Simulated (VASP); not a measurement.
Here is a VASP 6.6.1 calculation.

Contents of INCAR:

```
SYSTEM = Au
PREC = Accurate
ENCUT = 500
EDIFF = 1E-6
ISMEAR = 1
SIGMA = 0.1
LREAL = .FALSE.
LASPH = .TRUE.
NELM = 120
ALGO = Normal
ISIF = 2
LWAVE = .FALSE.
LCHARG = .FALSE.
GGA = PE
NBANDS = 12
GGA_COMPAT = .FALSE.
```

KPOINTS

```
regular mesh
0
G
  16 16 16
  0 0 0
```

Contents of POSCAR:

```
Au
1.0
    0.0000000000      2.0791869707      2.0791869707
    2.0791869707      0.0000000000      2.0791869707
    2.0791869707      2.0791869707      0.0000000000
Au
1
Direct
    0.0000000000      0.0000000000      0.0000000000
```

Potentials or basis: VASP PAW PBE potentials, release 64 (Au).

The run is started by

```console
$ cat potpaw_PBE.64/Au/POTCAR > POTCAR
$ mpirun -np 1 vasp_std > vasp.out
```

Problem. Predict the band gap on the k mesh.

Solution. Zero (an odd number of electrons rules out a gap without spin polarisation).

Problem. Estimate the pressure.

Solution. -0.3 GPa.

Caveat: spin-orbit coupling is left out, which moves the levels of the heavy elements.

Cost: the PBE single point behind this took 30 s on one MPI rank of Intel Xeon Platinum 8259CL (Skylake/Cascade Lake). The host was shared, so the time is rough.
